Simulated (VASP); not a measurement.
# GaN (F-43m) in VASP: a series of runs

GaN is run at these levels: PBE; tasks: single point, relaxation of cell and atoms.

Everything below comes from runs of VASP 6.6.1. Logs are shortened: lines on timing, memory, paths and dates and some standing lists are left out, and cuts for length are marked.

**1. The cell of the first run**

The structure is cubic, space group F-43m (No. 216). Conventional cell: a = 4.548 Å, b = 4.548 Å, c = 4.548 Å, α = 90.00°, β = 90.00°, γ = 90.00°. Ga (site symmetry -43m) has 4 N at 1.97 Å within 2.6 Å. Within 2.6 Å of N (site symmetry -43m) lie 4 Ga at 1.97 Å.

**2. Single point, PBE**

The input, INCAR:

```
SYSTEM = GaN
ALGO = Normal ; EDIFF = 1E-6
ENCUT = 600 ; GGA = PE
GGA_COMPAT = .False. ; ISIF = 2
ISMEAR = 0 ; LASPH = .True.
LCHARG = .False. ; LREAL = .False.
LWAVE = .False. ; NBANDS = 16
NELM = 120 ; PREC = Accurate
SIGMA = 0.02
```

The input, KPOINTS:

```
k-points
0
Gamma
  10 10 10
  0 0 0
```

The input, POSCAR:

```
GaN
1.0
    0.0000000000      2.2742385005      2.2742385005
    2.2742385005      0.0000000000      2.2742385005
    2.2742385005      2.2742385005      0.0000000000
Ga N
1 1
Direct
    0.0000000000      0.0000000000      0.0000000000
    0.2500000000      0.2500000000      0.2500000000
```

Potentials or basis: VASP PAW PBE potentials, release 64 (Ga_d, N).

Launch:

```bash
$ cat potpaw_PBE.64/Ga_d/POTCAR potpaw_PBE.64/N/POTCAR > POTCAR
$ mpirun -np 1 vasp_std > vasp.out
```

OUTCAR:

```text
SYSTEM = GaN
   EDIFF = 1E-6
   ENCUT = 600
   GGA = PE
   ISIF = 2
   ISMEAR = 0
   LASPH = .True.
   LREAL = .False.
   NELM = 120
   PREC = Accurate

 ion  position               nearest neighbor table
   1  0.000  0.000  0.000-   2 1.97   2 1.97   2 1.97   2 1.97
   2  0.250  0.250  0.250-   1 1.97   1 1.97   1 1.97   1 1.97

  LATTYP: Found a face centered cubic cell.
 ALAT       =     4.5484770010

  Lattice vectors:

 A1 = (   0.0000000000,   2.2742385005,   2.2742385005)
 A2 = (   2.2742385005,   0.0000000000,   2.2742385005)
 A3 = (   2.2742385005,   2.2742385005,   0.0000000000)

Analysis of symmetry for initial positions (statically):
=====================================================================
 Subroutine PRICEL returns:
 Original cell was already a primitive cell.

 Routine SETGRP: Setting up the symmetry group for a
 face centered cubic supercell.

 Subroutine GETGRP returns: Found 24 space group operations
 (whereof 24 operations were pure point group operations)
 out of a pool of 48 trial point group operations.

The static configuration has the point symmetry T_d .

Analysis of symmetry for dynamics (positions and initial velocities):
=====================================================================
 Subroutine PRICEL returns:
 Original cell was already a primitive cell.

 Routine SETGRP: Setting up the symmetry group for a
 face centered cubic supercell.

 Subroutine GETGRP returns: Found 24 space group operations
 (whereof 24 operations were pure point group operations)
 out of a pool of 48 trial point group operations.

The dynamic configuration has the point symmetry T_d .

 Subroutine INISYM returns: Found 24 space group operations
 (whereof 24 operations are pure point group operations),
 and found     1 'primitive' translations

----------------------------------------------------------------------------------------

                                     Primitive cell

  volume of cell :      23.5255

  direct lattice vectors                    reciprocal lattice vectors
     0.000000000  2.274238501  2.274238501    -0.219853810  0.219853810  0.219853810
     2.274238501  0.000000000  2.274238501     0.219853810 -0.219853810  0.219853810
     2.274238501  2.274238501  0.000000000     0.219853810  0.219853810 -0.219853810

  length of vectors
     3.216258931  3.216258931  3.216258931     0.380797970  0.380797970  0.380797970

  position of ions in fractional coordinates (direct lattice)
     0.000000000  0.000000000  0.000000000
     0.250000000  0.250000000  0.250000000

  ion indices of the primitive-cell ions
   primitive index   ion index
                 1           1
                 2           2

----------------------------------------------------------------------------------------

 KPOINTS: k-points

Automatic generation of k-mesh.
 Grid dimensions read from file:
 generate k-points for:   10   10   10

 Generating k-lattice:

  Cartesian coordinates                     Fractional coordinates (reciprocal lattice)
    -0.021985381  0.021985381  0.021985381     0.100000000  0.000000000  0.000000000
     0.021985381 -0.021985381  0.021985381     0.000000000  0.100000000  0.000000000
     0.021985381  0.021985381 -0.021985381     0.000000000  0.000000000  0.100000000

  Length of vectors
     0.038079797  0.038079797  0.038079797

  Shift w.r.t. Gamma in fractional coordinates (k-lattice)
     0.000000000  0.000000000  0.000000000

 Subroutine IBZKPT returns following result:
 ===========================================

 Found     47 irreducible k-points:

 Following reciprocal coordinates:
            Coordinates               Weight
  0.000000  0.000000  0.000000      1.000000
  0.100000  0.000000  0.000000      8.000000
  0.200000  0.000000  0.000000      8.000000
  0.300000  0.000000  0.000000      8.000000
  0.400000  0.000000  0.000000      8.000000
  0.500000  0.000000  0.000000      4.000000
[... 16 lines left out ...]
  0.300000  0.300000  0.000000      6.000000
  0.400000  0.300000  0.000000     24.000000
 [... further k-points ...]
   k-points           NKPTS =     47   k-points in BZ     NKDIM =     47   number of bands    NBANDS=     16
   number of dos      NEDOS =    301   number of ions     NIONS =      2
   total plane-waves  NPLWV =  21952
   dimension x,y,z NGX =    28 NGY =   28 NGZ =   28
   dimension x,y,z NGXF=    56 NGYF=   56 NGZF=   56
   ions per type =               1   1
   NGX,Y,Z   is equivalent  to a cutoff of  14.47, 14.47, 14.47 a.u.
   NGXF,Y,Z  is equivalent  to a cutoff of  28.95, 28.95, 28.95 a.u.
 SYSTEM =  GaN
   PREC   = accura    normal or accurate (medium, high low for compatibility)
   ISTART =      0    job   : 0-new  1-cont  2-samecut
   ICHARG =      2    charge: 1-file 2-atom 10-const
   ISPIN  =      1    spin polarized calculation?
   LNONCOLLINEAR =      F non collinear calculations
   LSORBIT =      F    spin-orbit coupling
   LASPH  =      T    aspherical Exc in radial PAW
   ENCUT  =  600.0 eV  44.10 Ry    6.64 a.u.   6.42  6.42  6.42*2*pi/ulx,y,z
   NELM   =    120;   NELMIN=  2; NELMDL= -5     # of ELM steps
   EDIFF  = 0.1E-05   stopping-criterion for ELM
   LREAL  =      F    real-space projection
   EDIFFG = 0.1E-04   stopping-criterion for IOM
   NSW    =      0    number of steps for IOM
   IBRION =     -1    ionic relax: 0-MD 1-quasi-New 2-CG
   NFREE  =      0    steps in history (QN), initial steepest desc. (CG)
   ISIF   =      2    stress and relaxation
   ISYM   =      2    0-nonsym 1-usesym 2-fastsym
   POTIM  = 0.5000    time-step for ionic-motion
   TEBEG  =    0.0;   TEEND  =   0.0 temperature during run
   PSTRESS=    0.0 pullay stress
   NELECT =      18.0000    total number of electrons
   NUPDOWN=      -1.0000    fix difference up-down
   EMIN   =  10.00;   EMAX   =-10.00  energy-range for DOS
   EFERMI =   0.00;   METHOD = LEGACY
   ISMEAR =     0;   SIGMA  =   0.02  broadening in eV -4-tet -1-fermi 0-gaus
   EFERMI_NEDOS =   21; number of points for ismear=-14 and -15
   IALGO  =     38    algorithm
   IMIX   =      4    mixing-type and parameters
     AMIX     =   0.40;   BMIX     =  1.00
     AMIX_MAG =   1.60;   BMIX_MAG =  1.00
  volume/ion in A,a.u.               =      11.76        79.38
[... 38 lines left out ...]
      3      -8.4361      2.00000
      4      -8.4361      2.00000
      5      -8.1432      2.00000
      6      -8.1432      2.00000
[... 8 lines left out ...]
     15      23.6341      0.00000
     16      23.6341      0.00000

 k-point     2 :       0.1000    0.0000    0.0000
  band No.  band energies     occupation
      1     -10.6131      2.00000
      2      -8.4236      2.00000
      3      -8.4236      2.00000
      4      -8.3951      2.00000
      5      -8.1444      2.00000
      6      -8.1444      2.00000
[... 8 lines left out ...]
     15      22.3531      0.00000
     16      22.3531      0.00000

 k-point     3 :       0.2000    0.0000    0.0000
  band No.  band energies     occupation
      1     -10.3564      2.00000
      2      -8.3945      2.00000
      3      -8.3945      2.00000
      4      -8.2260      2.00000
      5      -8.1432      2.00000
      6      -8.1432      2.00000
[... 8 lines left out ...]
     15      21.5946      0.00000
     16      21.5946      0.00000

 k-point     4 :       0.3000    0.0000    0.0000
  band No.  band energies     occupation
      1     -10.0930      2.00000
      2      -8.3687      2.00000
      3      -8.3687      2.00000
      4      -8.1306      2.00000
      5      -8.1306      2.00000
      6      -7.8257      2.00000
[... 8 lines left out ...]
     15      22.0420      0.00000
     16      22.0420      0.00000

 k-point     5 :       0.4000    0.0000    0.0000
  band No.  band energies     occupation
      1      -9.9421      2.00000
      2      -8.3576      2.00000
      3      -8.3576      2.00000
      4      -8.1099      2.00000
      5      -8.1099      2.00000
      6      -7.2340      2.00000
[... 8 lines left out ...]
     15      23.3731      0.00000
     16      23.3731      0.00000

 k-point     6 :       0.5000    0.0000    0.0000
  band No.  band energies     occupation
      1      -9.8997      2.00000
      2      -8.3555      2.00000
      3      -8.3555      2.00000
      4      -8.0995      2.00000
      5      -8.0995      2.00000
      6      -6.8954      2.00000
[... 8 lines left out ...]
     15      24.3221      0.00000
     16      24.3221      0.00000

 k-point     7 :       0.1000    0.1000    0.0000
  band No.  band energies     occupation
      1     -10.5791      2.00000
      2      -8.4123      2.00000
      3      -8.4123      2.00000
      4      -8.3962      2.00000
      5      -8.1524      2.00000
      6      -8.1365      2.00000
[... 8 lines left out ...]
     15      23.6046      0.00000
     16      24.3182      0.00000

 k-point     8 :       0.2000    0.1000    0.0000
  band No.  band energies     occupation
      1     -10.3752      2.00000
      2      -8.3927      2.00000
      3      -8.3821      2.00000
      4      -8.2829      2.00000
      5      -8.1470      2.00000
      6      -8.1297      2.00000
[... 8 lines left out ...]
     15      23.3573      0.00000
     16      23.5002      0.00000

 k-point     9 :       0.3000    0.1000    0.0000
  band No.  band energies     occupation
      1     -10.1195      2.00000
      2      -8.3698      2.00000
      3      -8.3525      2.00000
      4      -8.1824      2.00000
      5      -8.1179      2.00000
      6      -7.9097      2.00000
[... 8 lines left out ...]
     15      22.5333      0.00000
     16      23.4501      0.00000
[... 172 lines left out ...]
 k-point    19 :       0.5000    0.2000    0.0000
  band No.  band energies     occupation
      1      -9.8326      2.00000
      2      -8.3396      2.00000
      3      -8.2843      2.00000
      4      -8.1797      2.00000
      5      -8.0959      2.00000
      6      -6.7853      2.00000
[... 8 lines left out ...]
     15      24.9361      0.00000
     16      25.2836      0.00000

 k-point    20 :      -0.4000    0.2000    0.0000
  band No.  band energies     occupation
      1      -9.8266      2.00000
      2      -8.3446      2.00000
      3      -8.2899      2.00000
      4      -8.1520      2.00000
      5      -8.1180      2.00000
      6      -6.6683      2.00000
[... 8 lines left out ...]
     15      23.3686      0.00000
     16      24.9576      0.00000

 k-point    21 :      -0.3000    0.2000    0.0000
  band No.  band energies     occupation
      1      -9.8808      2.00000
      2      -8.3464      2.00000
      3      -8.3065      2.00000
      4      -8.1489      2.00000
      5      -8.1440      2.00000
      6      -7.1069      2.00000
[... 8 lines left out ...]
     15      21.9940      0.00000
     16      25.2782      0.00000

 k-point    22 :      -0.2000    0.2000    0.0000
  band No.  band energies     occupation
      1     -10.0127      2.00000
      2      -8.3533      2.00000
      3      -8.3403      2.00000
      4      -8.1633      2.00000
      5      -8.1501      2.00000
      6      -7.6567      2.00000
[... 8 lines left out ...]
     15      22.0811      0.00000
     16      25.2069      0.00000

 k-point    23 :       0.3000    0.3000    0.0000
  band No.  band energies     occupation
      1      -9.9372      2.00000
      2      -8.2935      2.00000
      3      -8.2614      2.00000
      4      -8.2614      2.00000
      5      -8.0968      2.00000
      6      -7.6337      2.00000
[... 8 lines left out ...]
     15      26.7563      0.00000
     16      26.9878      0.00000

 k-point    24 :       0.4000    0.3000    0.0000
  band No.  band energies     occupation
      1      -9.8392      2.00000
      2      -8.3123      2.00000
      3      -8.2297      2.00000
      4      -8.2296      2.00000
      5      -8.0873      2.00000
      6      -7.1863      2.00000
[... 8 lines left out ...]
     15      26.8470      0.00000
     16      27.1162      0.00000

 [... further k-points ...]

------------------------ aborting loop because EDIFF is reached ----------------------------------------

  FORCE on cell =-STRESS in cart. coord.  units (eV):
  Direction    XX          YY          ZZ          XY          YZ          ZX
  --------------------------------------------------------------------------------------
  -------------------------------------------------------------------------------------
  Total       -0.0061812     -0.0061812     -0.0061812     -0.0000000      0.0000000      0.0000000
  in kB       -0.4209615     -0.4209615     -0.4209615     -0.0000000      0.0000000      0.0000000
  external PRESSURE =      -0.4209615 kB  Pullay stress =       0.0000000 kB

 VOLUME and BASIS-vectors are now :
 -----------------------------------------------------------------------------
  energy-cutoff  :      600.00
  volume of cell :       23.53
      direct lattice vectors                 reciprocal lattice vectors
     0.000000000  2.274238501  2.274238501    -0.219853810  0.219853810  0.219853810
     2.274238501  0.000000000  2.274238501     0.219853810 -0.219853810  0.219853810
     2.274238501  2.274238501  0.000000000     0.219853810  0.219853810 -0.219853810

 POSITION                                       TOTAL-FORCE (eV/Angst)
 -----------------------------------------------------------------------------------
      0.00000      0.00000      0.00000        -0.000000      0.000000      0.000000
      1.13712      1.13712      1.13712         0.000000     -0.000000     -0.000000
 -----------------------------------------------------------------------------------
    total drift:                                0.000000      0.000000      0.000000

  FREE ENERGIE OF THE ION-ELECTRON SYSTEM (eV)
  ---------------------------------------------------
  free  energy   TOTEN  =       -12.1550417213 eV

  energy  without entropy=      -12.1550417213  energy(sigma->0) =      -12.15504172
```

It took 26 s on 1 thread of Intel Xeon Platinum 8375C at 2.90GHz (Ice Lake), shared host; peak memory 0.17 GiB.

What came out:

```yaml
Free_energy: -12.1550 eV
Pressure: 0.0 GPa
Band_gap_on_the_k_mesh: 1.55 eV
```

**3. Single point, PBE**

The input, INCAR:

```
SYSTEM = GaN
ALGO     = Normal         ! electronic algorithm
EDIFF    = 1E-6           ! SCF threshold, eV
ENCUT    = 600            ! plane-wave cutoff, eV
GGA      = PE             ! functional
GGA_COMPAT= .False.      
ISIF     = 2              ! what is computed and relaxed
ISMEAR   = 0              ! smearing method
LASPH    = .True.         ! aspherical terms in the spheres
LCHARG   = .False.        ! write CHGCAR
LREAL    = .False.        ! projectors in reciprocal space
LWAVE    = .False.        ! write WAVECAR
NBANDS   = 16             ! bands
NELM     = 120            ! most SCF steps
PREC     = Accurate       ! precision mode
SIGMA    = 0.01           ! smearing width, eV
```

KPOINTS is that of step 2.

POSCAR is that of step 2.

Potentials or basis: VASP PAW PBE potentials, release 64 (Ga_d, N).

Launch:

```bash
$ cat potpaw_PBE.64/Ga_d/POTCAR potpaw_PBE.64/N/POTCAR > POTCAR
$ mpirun -np 1 vasp_std > vasp.out
```

Run time: 20 s. Hardware: 1 thread of Intel Xeon Platinum 8375C at 2.90GHz (Ice Lake), shared host; peak memory 0.17 GiB.

The run converged. Its results:

| Quantity | Value |
| --- | --- |
| Free energy | -12.1550 eV |
| Pressure | 0.0 GPa |
| Band gap on the k mesh | 1.55 eV |

Levels at points of the mesh, in eV from the valence-band top:
| k point | band 6 | band 7 | band 8 | band 9 | band 10 | band 11 | band 12 | band 13 |
| --- | --- | --- | --- | --- | --- | --- | --- | --- |
| (0.00, 0.00, 0.00) | -13.13 | 0.00 | 0.00 | 0.00 | 1.55 | 10.13 | 10.13 | 10.13 |
| (0.50, 0.00, 0.00) | -11.88 | -6.86 | -0.93 | -0.93 | 4.45 | 8.59 | 10.22 | 10.22 |
| (0.50, 0.50, 0.00) | -11.45 | -6.01 | -2.61 | -2.61 | 3.34 | 6.50 | 11.52 | 13.67 |

**4. Relaxation of cell and atoms, PBE**

This run uses another cell than the first one, of 11.44 Å³/atom.

The input, INCAR:

```
SYSTEM = GaN
ALGO     = Normal         ! electronic algorithm
EDIFF    = 1E-7           ! SCF threshold, eV
EDIFFG   = -0.005         ! ionic threshold
ENCUT    = 600            ! plane-wave cutoff, eV
GGA      = PE             ! functional
GGA_COMPAT= .False.      
IBRION   = 2              ! ionic algorithm
ISIF     = 3              ! what is computed and relaxed
ISMEAR   = 0              ! smearing method
LASPH    = .True.         ! aspherical terms in the spheres
LCHARG   = .False.        ! write CHGCAR
LREAL    = .False.        ! projectors in reciprocal space
LWAVE    = .False.        ! write WAVECAR
NELM     = 120            ! most SCF steps
NELMIN   = 4            
NSW      = 100            ! ionic steps
PREC     = Accurate       ! precision mode
SIGMA    = 0.02           ! smearing width, eV
```

KPOINTS is that of step 3.

The input, POSCAR:

```
GaN
1.0
    0.0000000000      2.2535006100      2.2535006100
    2.2535006100      0.0000000000      2.2535006100
    2.2535006100      2.2535006100      0.0000000000
Ga N
1 1
Direct
    0.0000000000      0.0000000000      0.0000000000
    0.2500000000      0.2500000000      0.2500000000
```

Launch:

```bash
$ cat potpaw_PBE.64/Ga_d/POTCAR potpaw_PBE.64/N/POTCAR > POTCAR
$ mpirun -np 1 vasp_std > vasp.out
```

It took 37 s on 1 thread of Intel Xeon Platinum 8375C at 2.90GHz (Ice Lake), shared host; peak memory 0.18 GiB.

It converged, with:

```yaml
Free_energy: -12.1542 eV
Relaxed_volume: 11.76 Å³/atom
Relaxed_cell: a = 3.216 Å, b = 3.216 Å, c = 3.216 Å, α = 60.00°, β = 60.00°, γ = 60.00°
Space_group_after_relaxing_to_0.1_Å: F-43m (No. 216)
Energy_gained_by_relaxing: 4.7 meV/atom
Ionic_steps: 3
Pressure_after_relaxing: 0.0 GPa
Band_gap_on_the_k_mesh: 1.55 eV
```

Step by step:
```csv
step,energy change (eV),largest force (eV/Å),pressure (GPa),volume (Å³)
1,0.0000,0.0000,4.92,22.89
2,-0.0029,0.0000,-3.73,24.07
3,-0.0095,0.0000,-0.02,23.52
```

Final structure:
```xyz
2
Lattice="0.0000 2.2741 2.2741 2.2741 0.0000 2.2741 2.2741 2.2741 0.0000" Properties=species:S:1:pos:R:3 pbc="T T T"
Ga    0.0000    0.0000    0.0000
N     1.1371    1.1371    1.1371
```

Levels at points of the mesh, in eV from the valence-band top:
```csv
k point,band 6,band 7,band 8,band 9,band 10,band 11,band 12,band 13
"(0.00, 0.00, 0.00)",-13.13,0.00,0.00,0.00,1.55,10.13,10.13,10.13
"(0.50, 0.00, 0.00)",-11.88,-6.86,-0.93,-0.93,4.45,8.59,10.22,10.22
"(0.50, 0.50, 0.00)",-11.45,-6.01,-2.61,-2.61,3.34,6.50,11.52,13.67
```

**5. Single point, PBE, non-collinear spin, zero start, spin-orbit coupling**

The input, INCAR:

```
ALGO = Normal
EDIFF = 1E-6
ENCUT = 600
GGA = PE
GGA_COMPAT = F
ISIF = 2
ISMEAR = 0
LASPH = T
LCHARG = F
LORBIT = 11
LORBMOM = T
LREAL = F
LSORBIT = T
LWAVE = F
MAGMOM = 0 0 0 0 0 0
NBANDS = 30
NELM = 200
PREC = Accurate
SIGMA = 0.02
```

The input, KPOINTS:

```
k-points
0
Gamma
  10 10 10
```

The input, POSCAR:

```
GaN
1.0
    0.0000000000      2.2742385005      2.2742385005
    2.2742385005      0.0000000000      2.2742385005
    2.2742385005      2.2742385005      0.0000000000
Ga N
1 1
Direct
    0.0000000000      0.0000000000      0.0000000000
    0.2500000000      0.2500000000      0.2500000000
```

Launch:

```bash
$ cat potpaw_PBE.64/Ga_d/POTCAR potpaw_PBE.64/N/POTCAR > POTCAR
$ mpirun -np 1 vasp_ncl > vasp.out
```

It took 2.8 min on 1 thread of Intel Xeon Platinum 8375C at 2.90GHz (Ice Lake), shared host; peak memory 0.3 GiB.

The run converged. Its results:

```yaml
Free_energy: -12.1604 eV
Pressure: 0.0 GPa
Net_moment: 0.00 μB per cell
Valence_electrons_inside_the_program's_atomic_spheres: Ga 11.81; N 3.71
```

Moments on the atoms (μB; x, y, z):
```
Ga  0.00 0.00 0.00
N   0.00 0.00 0.00
```

**6. The runs side by side**

| task | spin | cell | smearing | gap on the mesh (eV) | pressure (GPa) |
| --- | --- | --- | --- | --- | --- |
| single point | off | a = 3.216 Å, angles 60.0°, 2 atoms | gaussian 0.02 eV | 1.55 | 0.0 |
| single point | off | a = 3.216 Å, angles 60.0°, 2 atoms | gaussian 0.01 eV | 1.55 | 0.0 |
| relaxation of cell and atoms | off | relaxed from a = 3.187 Å, angles 60.0°, 2 atoms | gaussian 0.02 eV | 1.55 | 0.0 |
| single point | non-collinear, zero start, SOC | a = 3.216 Å, angles 60.0°, 2 atoms | gaussian 0.02 eV | - | 0.0 |

Alike in all rows: level PBE; potentials or basis VASP PAW PBE potentials, release 64 (Ga_d, N); k mesh 10 × 10 × 10; cutoff (eV) 600.

Total energies depend on the potentials used, so only differences within one code and one set of settings carry meaning.
